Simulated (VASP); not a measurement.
# TaN (P-6m2) in VASP: settings compared

The runs below take TaN through single point, with PBE0, revPBE.

All numbers are computed with VASP 6.6.1; they aren't measurements. Logs are shortened: lines on timing, memory, paths and dates and some standing lists are left out, and cuts for length are marked.

## Step 1: The cell of the first run

Symmetry: P-6m2, No. 187, hexagonal system. Conventional cell: a = 2.878 Å, b = 2.878 Å, c = 2.824 Å, α = 90.00°, β = 90.00°, γ = 120.00°. Ta (site symmetry -6m2) has 6 N at 2.18 Å and 8 Ta at 2.82 to 2.88 Å within 2.9 Å. N (site symmetry -6m2) has 6 Ta at 2.18 Å and 8 N at 2.82 to 2.88 Å within 2.9 Å.

## Step 2: Single point, PBE0

File POSCAR:

```
TaN
1.0
    2.8780239874      0.0000000000      0.0000000000
   -1.4390119937      2.4924418858      0.0000000000
    0.0000000000      0.0000000000      2.8241467514
Ta N
1 1
Direct
    0.0000000000      0.0000000000      0.5000000000
    0.6666666667      0.3333333333      0.0000000000
```

File INCAR.step1:

```
SYSTEM = TaN
ALGO = Normal
EDIFF = 1E-5
ENCUT = 520
GGA = PE
ISIF = 2
ISMEAR = -1
LASPH = .TRUE.
LREAL = .FALSE.
LWAVE = .TRUE.
NBANDS = 15
NELM = 100
PREC = Accurate
SIGMA = 0.05
```

File INCAR.step2:

```
SYSTEM = TaN
AEXX = 0.25
ALGO = Normal
EDIFF = 1E-6
ENCUT = 520
GGA = PE
ISIF = 2
ISMEAR = -1
ISTART = 1
LASPH = .TRUE.
LCHARG = .TRUE.
LELF = .TRUE.
LHFCALC = .TRUE.
LREAL = .FALSE.
LVHAR = .TRUE.
LWAVE = .FALSE.
NBANDS = 15
NELM = 100
PREC = Accurate
PRECFOCK = Normal
SIGMA = 0.05
```

File KPOINTS:

```
k-points
0
G
  6 6 4
  0 0 0
```

Potentials or basis: VASP PAW PBE potentials, release 64 (Ta_pv, N).

Launch:

```sh
$ cat potpaw_PBE.64/Ta_pv/POTCAR potpaw_PBE.64/N/POTCAR > POTCAR
$ cp INCAR.step1 INCAR
$ mpirun -np 1 vasp_std > vasp.out
$ cp INCAR.step2 INCAR
$ mpirun -np 1 vasp_std > vasp.out
```

OUTCAR:

```text
SYSTEM = TaN
   AEXX = 0.25
   EDIFF = 1E-6
   ENCUT = 520
   GGA = PE
   ISIF = 2
   ISMEAR = -1
   ISTART = 1
   LASPH = .TRUE.
   LHFCALC = .TRUE.
   LREAL = .FALSE.
   NELM = 100
   PREC = Accurate
   PRECFOCK = Normal

 ion  position               nearest neighbor table
   1  0.000  0.000  0.500-   2 2.18   2 2.18   2 2.18   2 2.18   2 2.18   2 2.18
   2  0.667  0.333  0.000-   1 2.18   1 2.18   1 2.18   1 2.18   1 2.18   1 2.18

  LATTYP: Found a hexagonal cell.
 ALAT       =     2.8780239874
 C/A-ratio  =     0.9812797822

  Lattice vectors:

 A1 = (   2.8780239874,   0.0000000000,   0.0000000000)
 A2 = (  -1.4390119937,   2.4924418858,   0.0000000000)
 A3 = (   0.0000000000,   0.0000000000,   2.8241467514)

Analysis of symmetry for initial positions (statically):
=====================================================================
 Subroutine PRICEL returns:
 Original cell was already a primitive cell.

 Routine SETGRP: Setting up the symmetry group for a
 hexagonal supercell.

 Subroutine GETGRP returns: Found 12 space group operations
 (whereof 12 operations were pure point group operations)
 out of a pool of 24 trial point group operations.

The static configuration has the point symmetry D_3h.

Analysis of symmetry for dynamics (positions and initial velocities):
=====================================================================
 Subroutine PRICEL returns:
 Original cell was already a primitive cell.

 Routine SETGRP: Setting up the symmetry group for a
 hexagonal supercell.

 Subroutine GETGRP returns: Found 12 space group operations
 (whereof 12 operations were pure point group operations)
 out of a pool of 24 trial point group operations.

The dynamic configuration has the point symmetry D_3h.

 Subroutine INISYM returns: Found 12 space group operations
 (whereof 12 operations are pure point group operations),
 and found     1 'primitive' translations

----------------------------------------------------------------------------------------

                                     Primitive cell

  volume of cell :      20.2585

  direct lattice vectors                    reciprocal lattice vectors
     2.878023987  0.000000000  0.000000000     0.347460620  0.200606483  0.000000000
    -1.439011994  2.492441886  0.000000000     0.000000000  0.401212965  0.000000000
[... 97 lines left out ...]
   EFERMI_NEDOS =   21; number of points for ismear=-14 and -15
   IALGO  =     38    algorithm
   IMIX   =      1    mixing-type and parameters
     AMIX     =   0.40;   BMIX     =  1.00
     AMIX_MAG =   1.60;   BMIX_MAG =  1.00
  volume/ion in A,a.u.               =      10.13        68.36
  Fermi-wavevector in a.u.,A,eV,Ry     =   1.513257  2.859640 31.156602  2.289946
  Thomas-Fermi vector in A             =   2.623072
   LORBIT       =      0    0 simple, 1 ext, 2 COOP (PROOUT), +10 PAW based schemes
   GGA     = PE    functional components
   LHFCALC =     T    Hartree Fock is set to
   PRECFOCK=normal    Normal, Fast or Accurate (Low or Medium for compatibility)
   ENCUT4O =  -1.0   cutoff for four orbital integrals eV
   NKREDX  =     1    reduce k-point grid by
   NKREDY  =     1    reduce k-point grid by
   NKREDZ  =     1    reduce k-point grid by
   AEXX    =    0.2500 exact exchange contribution
   HFSCREEN=    0.0000 screening length (either q_TF or 0.3 A-1)
   HFSCREENC=   0.0000 screening length for correlation (either q_TF or 0.3 A-1)
   ENCUTFOCK=  -1.0 apply spherical cutoff to Coloumb kernel
   IVDW    =     0    specifies the selected vdW correction
   LEPSILON=     F    determine dielectric tensor
   LRPA    =     F    only Hartree local field effects (RPA)
 non-spin polarized calculation
  energy-cutoff  :      520.00
  volume of cell :       20.26
 maximum number of plane-waves:       569
 NGX is ok and might be reduce to    24

 number of electron      15.9999999 magnetization

 Free energy of the ion-electron system (eV)
  ---------------------------------------------------
  ext. energy  EPLUGINS =         0.00000000
  ---------------------------------------------------
  free energy    TOTEN  =       -28.05470080 eV

  energy without entropy =      -28.05365775  energy(sigma->0) =      -28.05417927

 E-fermi :   8.8121     XC(G=0): -10.7402

 val. band max:        8.8100413574   @ k =   0.3333   0.3333   0.0000
 cond. band min:      10.3499509937   @ k =   0.1667   0.0000   0.5000
 fundamental gap:      1.5399096364
 Fermi energy:         8.8121321920

 k-point     1 :       0.0000    0.0000    0.0000
  band No.  band energies     occupation
      1     -28.7848      2.00000
      2     -28.4672      2.00000
      3     -28.4672      2.00000
      4     -12.1428      2.00000
      5       2.7431      2.00000
      6       2.7431      2.00000
      7       3.1854      2.00000
      8       4.7318      2.00000
      9      12.4629      0.00000
     10      13.7985      0.00000
     11      13.7985      0.00000
     12      14.4076      0.00000
     13      14.4076      0.00000
     14      23.7925      0.00000
[... 347 lines left out ...]
      2     -29.3123      2.00000
      3     -29.2271      2.00000
      4      -9.8448      2.00000
      5      -1.5593      2.00000
      6       0.5436      2.00000
      7       3.6284      2.00000
      8       7.6877      2.00000
      9      15.1475      0.00000
     10      15.3003      0.00000
     11      17.4735      0.00000
     12      18.6417      0.00000
     13      20.3490      0.00000
     14      22.7401      0.00000
     15      23.3113      0.00000

------------------------ aborting loop because EDIFF is reached ----------------------------------------

  FORCE on cell =-STRESS in cart. coord.  units (eV):
  Direction    XX          YY          ZZ          XY          YZ          ZX
  --------------------------------------------------------------------------------------
  -------------------------------------------------------------------------------------
  Total        2.4088140      2.4088140      3.4014348      0.0000000     -0.0000000      0.0000000
  in kB      190.5053350    190.5053350    269.0085158      0.0000000     -0.0000000      0.0000000
  external PRESSURE =     216.6730620 kB  Pullay stress =       0.0000000 kB

 VOLUME and BASIS-vectors are now :
 -----------------------------------------------------------------------------
  energy-cutoff  :      520.00
  volume of cell :       20.26
      direct lattice vectors                 reciprocal lattice vectors
     2.878023987  0.000000000  0.000000000     0.347460620  0.200606483  0.000000000
    -1.439011994  2.492441886  0.000000000     0.000000000  0.401212965  0.000000000
     0.000000000  0.000000000  2.824146751     0.000000000  0.000000000  0.354089248

 POSITION                                       TOTAL-FORCE (eV/Angst)
 -----------------------------------------------------------------------------------
      0.00000      0.00000      1.41207         0.000000     -0.000000      0.000000
      1.43901      0.83081      0.00000        -0.000000      0.000000      0.000000
 -----------------------------------------------------------------------------------
    total drift:                                0.000002     -0.000001     -0.000000

  FREE ENERGIE OF THE ION-ELECTRON SYSTEM (eV)
  ---------------------------------------------------
  free  energy   TOTEN  =       -28.0547008031 eV

  energy  without entropy=      -28.0536577464  energy(sigma->0) =      -28.05417927
```

Run time: 17 min. Hardware: 1 thread of AMD EPYC 7R43 (Zen 3), shared host; peak memory 0.12 GiB.

Results:

- Free energy: -28.0547 eV
- Pressure: 21.7 GPa
- Band gap on the k mesh: zero (bands 8 and 9 overlap by 0.23 eV)

Stress tensor (GPa, compression positive):
```
19.05  0.00  0.00
 0.00 19.05  0.00
 0.00  0.00 26.90
```

Caveat: the k points lie up to 0.56 Å⁻¹ apart; the PAW data sets were made with another functional, which shifts forces and pressure a little; spin-orbit coupling is left out, which moves the levels of the heavy elements.

## Step 3: Single point, PBE0

This run uses another cell than the first one, of 10.34 Å³/atom.

File POSCAR:

```
TaN
1.0
    2.8982924298      0.0000000000      0.0000000000
   -1.4491462149      2.5099948717      0.0000000000
    0.0000000000      0.0000000000      2.8440357641
Ta N
1 1
Direct
    0.0000000000      0.0000000000      0.5000000000
    0.6666666667      0.3333333333      0.0000000000
```

File INCAR.step1:

```
ALGO = Normal ; EDIFF = 1E-5
ENCUT = 520 ; GGA = PE
ISIF = 2 ; ISMEAR = -1
LASPH = T ; LCHARG = F
LREAL = F ; LWAVE = T
NBANDS = 15 ; NELM = 60
PREC = Accurate ; SIGMA = 0.05
```

File INCAR.step2:

```
AEXX = 0.25 ; ALGO = Normal
EDIFF = 1E-7 ; ENCUT = 520
GGA = PE ; ISIF = 2
ISMEAR = -1 ; ISTART = 1
LASPH = T ; LCHARG = F
LHFCALC = T ; LREAL = F
LWAVE = F ; NBANDS = 15
NELM = 60 ; PREC = Accurate
PRECFOCK = Normal ; SIGMA = 0.05
```

File KPOINTS:

```
k-points
0
Gamma
  6 6 4
```

Potentials or basis: VASP PAW PBE potentials, release 64 (Ta_pv, N).

Launch:

```sh
$ cat potpaw_PBE.64/Ta_pv/POTCAR potpaw_PBE.64/N/POTCAR > POTCAR
$ cp INCAR.step1 INCAR
$ mpirun -np 1 vasp_std > vasp.out
$ cp INCAR.step2 INCAR
$ mpirun -np 1 vasp_std > vasp.out
```

OUTCAR:

```text
AEXX = 0.25
   EDIFF = 1E-7
   ENCUT = 520
   GGA = PE
   ISIF = 2
   ISMEAR = -1
   ISTART = 1
   LASPH = T
   LHFCALC = T
   LREAL = F
   NELM = 60
   PREC = Accurate
   PRECFOCK = Normal

 ion  position               nearest neighbor table
   1  0.000  0.000  0.500-   2 2.20   2 2.20   2 2.20   2 2.20   2 2.20   2 2.20
   2  0.667  0.333  0.000-   1 2.20   1 2.20   1 2.20   1 2.20   1 2.20   1 2.20

  LATTYP: Found a hexagonal cell.
 ALAT       =     2.8982924298
 C/A-ratio  =     0.9812797821

  Lattice vectors:

 A1 = (   2.8982924298,   0.0000000000,   0.0000000000)
 A2 = (  -1.4491462149,   2.5099948717,   0.0000000000)
 A3 = (   0.0000000000,   0.0000000000,   2.8440357641)

Analysis of symmetry for initial positions (statically):
=====================================================================
 Subroutine PRICEL returns:
 Original cell was already a primitive cell.

 Routine SETGRP: Setting up the symmetry group for a
 hexagonal supercell.

 Subroutine GETGRP returns: Found 12 space group operations
 (whereof 12 operations were pure point group operations)
 out of a pool of 24 trial point group operations.

The static configuration has the point symmetry D_3h.

Analysis of symmetry for dynamics (positions and initial velocities):
=====================================================================
 Subroutine PRICEL returns:
 Original cell was already a primitive cell.

 Routine SETGRP: Setting up the symmetry group for a
 hexagonal supercell.

 Subroutine GETGRP returns: Found 12 space group operations
 (whereof 12 operations were pure point group operations)
 out of a pool of 24 trial point group operations.

The dynamic configuration has the point symmetry D_3h.

 Subroutine INISYM returns: Found 12 space group operations
 (whereof 12 operations are pure point group operations),
 and found     1 'primitive' translations

----------------------------------------------------------------------------------------

[... 125 lines left out ...]
   LEPSILON=     F    determine dielectric tensor
   LRPA    =     F    only Hartree local field effects (RPA)
 non-spin polarized calculation
  energy-cutoff  :      520.00
  volume of cell :       20.69
 maximum number of plane-waves:       575
 NGX is ok and might be reduce to    24

 number of electron      15.9999999 magnetization

 Free energy of the ion-electron system (eV)
  ---------------------------------------------------
  ext. energy  EPLUGINS =         0.00000000
  ---------------------------------------------------
  free energy    TOTEN  =       -28.10055308 eV

  energy without entropy =      -28.09949107  energy(sigma->0) =      -28.10002208

 E-fermi :   8.5838     XC(G=0): -10.6506

 val. band max:        8.5810408118   @ k =   0.3333   0.3333   0.0000
 cond. band min:      10.0988921245   @ k =   0.1667  -0.0000   0.5000
 fundamental gap:      1.5178513128
 Fermi energy:         8.5837576178

 k-point     1 :       0.0000    0.0000    0.0000
  band No.  band energies     occupation
      1     -29.0766      2.00000
      2     -28.7732      2.00000
      3     -28.7732      2.00000
      4     -12.1956      2.00000
      5       2.6237      2.00000
      6       2.6237      2.00000
      7       3.0719      2.00000
      8       4.5327      2.00000
      9      12.0681      0.00000
     10      13.4601      0.00000
     11      13.4601      0.00000
     12      14.0458      0.00000
     13      14.0458      0.00000
     14      23.3777      0.00000
[... 347 lines left out ...]
      2     -29.5608      2.00000
      3     -29.4858      2.00000
      4      -9.9264      2.00000
      5      -1.5763      2.00000
      6       0.4029      2.00000
      7       3.4133      2.00000
      8       7.4468      2.00000
      9      14.7145      0.00000
     10      14.9051      0.00000
     11      17.0275      0.00000
     12      18.1949      0.00000
     13      19.8255      0.00000
     14      22.1759      0.00000
     15      22.9391      0.00000

------------------------ aborting loop because EDIFF is reached ----------------------------------------

  FORCE on cell =-STRESS in cart. coord.  units (eV):
  Direction    XX          YY          ZZ          XY          YZ          ZX
  --------------------------------------------------------------------------------------
  -------------------------------------------------------------------------------------
  Total        1.3028007      1.3028007      2.1470480      0.0000000     -0.0000000      0.0000000
  in kB      100.8877574    100.8877574    166.2655392      0.0000000     -0.0000000      0.0000000
  external PRESSURE =     122.6803513 kB  Pullay stress =       0.0000000 kB

 VOLUME and BASIS-vectors are now :
 -----------------------------------------------------------------------------
  energy-cutoff  :      520.00
  volume of cell :       20.69
      direct lattice vectors                 reciprocal lattice vectors
     2.898292430  0.000000000  0.000000000     0.345030746  0.199203594  0.000000000
    -1.449146215  2.509994872  0.000000000     0.000000000  0.398407189  0.000000000
     0.000000000  0.000000000  2.844035764     0.000000000  0.000000000  0.351613019

 POSITION                                       TOTAL-FORCE (eV/Angst)
 -----------------------------------------------------------------------------------
      0.00000      0.00000      1.42202         0.000000      0.000000      0.000000
      1.44915      0.83666      0.00000         0.000000     -0.000000      0.000000
 -----------------------------------------------------------------------------------
    total drift:                                0.000001     -0.000000     -0.000000

  FREE ENERGIE OF THE ION-ELECTRON SYSTEM (eV)
  ---------------------------------------------------
  free  energy   TOTEN  =       -28.1005530840 eV

  energy  without entropy=      -28.0994910669  energy(sigma->0) =      -28.10002208
```

It took 22 min on 1 thread of AMD EPYC 7R43 (Zen 3), shared host; peak memory 0.12 GiB.

Results:

```yaml
Free_energy: -28.1006 eV
Pressure: 12.3 GPa
Band_gap_on_the_k_mesh: zero (bands 8 and 9 overlap by 0.21 eV)
```

Stress tensor (GPa, compression positive):
```
10.09  0.00  0.00
 0.00 10.09  0.00
 0.00  0.00 16.63
```

Caveat: the k points lie up to 0.55 Å⁻¹ apart; the PAW data sets were made with another functional, which shifts forces and pressure a little; spin-orbit coupling is left out, which moves the levels of the heavy elements.

## Step 4: Single point, PBE0

This run uses another cell than the first one, of 10.56 Å³/atom.

File POSCAR:

```
TaN
1.0
    2.9182812851      0.0000000000      0.0000000000
   -1.4591406425      2.5273057282      0.0000000000
    0.0000000000      0.0000000000      2.8636504237
Ta N
1 1
Direct
    0.0000000000      0.0000000000      0.5000000000
    0.6666666667      0.3333333333      0.0000000000
```

File INCAR.step1:

```
ALGO     = Normal         # electronic algorithm
EDIFF    = 1E-5           # SCF threshold, eV
ENCUT    = 520            # plane-wave cutoff, eV
GGA      = PE             # functional
ISIF     = 2              # what is computed and relaxed
ISMEAR   = -1             # smearing method
LASPH    = T              # aspherical terms in the spheres
LCHARG   = F              # write CHGCAR
LREAL    = F              # projectors in reciprocal space
LWAVE    = T              # write WAVECAR
NBANDS   = 15             # bands
NELM     = 60             # most SCF steps
PREC     = Accurate       # precision mode
SIGMA    = 0.05           # smearing width, eV
```

File INCAR.step2:

```
AEXX     = 0.25           # exact-exchange fraction
ALGO     = Normal         # electronic algorithm
EDIFF    = 1E-7           # SCF threshold, eV
ENCUT    = 520            # plane-wave cutoff, eV
GGA      = PE             # functional
ISIF     = 2              # what is computed and relaxed
ISMEAR   = -1             # smearing method
ISTART   = 1            
LASPH    = T              # aspherical terms in the spheres
LCHARG   = F              # write CHGCAR
LHFCALC  = T              # exact exchange
LREAL    = F              # projectors in reciprocal space
LWAVE    = F              # write WAVECAR
NBANDS   = 15             # bands
NELM     = 60             # most SCF steps
PREC     = Accurate       # precision mode
PRECFOCK = Normal       
SIGMA    = 0.05           # smearing width, eV
```

KPOINTS is that of step 3.

Launch:

```sh
$ cat potpaw_PBE.64/Ta_pv/POTCAR potpaw_PBE.64/N/POTCAR > POTCAR
$ cp INCAR.step1 INCAR
$ mpirun -np 1 vasp_std > vasp.out
$ cp INCAR.step2 INCAR
$ mpirun -np 1 vasp_std > vasp.out
```

Run time: 26 min. Hardware: 1 thread of AMD EPYC 7R43 (Zen 3), shared host; peak memory 0.12 GiB.

It converged, with:

```yaml
Free_energy: -28.1224 eV
Pressure: 3.8 GPa
Band_gap_on_the_k_mesh: zero (bands 8 and 9 overlap by 0.20 eV)
```

Stress tensor (GPa, compression positive):
```
2.02 0.00 0.00
0.00 2.02 0.00
0.00 0.00 7.37
```

Levels at points of the mesh, in eV from the Fermi level:
| k point | band 4 | band 5 | band 6 | band 7 | band 8 | band 9 | band 10 | band 11 | band 12 | band 13 |
| --- | --- | --- | --- | --- | --- | --- | --- | --- | --- | --- |
| (0.00, 0.00, 0.00) | -20.61 | -5.85 | -5.85 | -5.40 | -4.02 | 3.32 | 4.77 | 4.77 | 5.33 | 5.33 |
| (0.50, 0.00, 0.00) | -18.03 | -10.06 | -6.54 | -4.53 | -4.32 | 4.22 | 5.26 | 6.59 | 6.63 | 8.75 |
| (0.00, 0.00, 0.50) | -17.59 | -11.26 | -4.88 | -4.88 | -0.20 | -0.20 | 3.08 | 4.49 | 4.49 | 9.61 |
| (0.50, 0.00, 0.50) | -18.42 | -8.97 | -7.67 | -7.11 | -1.14 | 5.49 | 6.65 | 7.35 | 8.83 | 11.94 |

Caveat: the k points lie up to 0.55 Å⁻¹ apart; the PAW data sets were made with another functional, which shifts forces and pressure a little; spin-orbit coupling is left out, which moves the levels of the heavy elements.

(Continued in part 2 of 2.)

The gap in the log of VASP goes by the Fermi energy; the results here count the filled bands.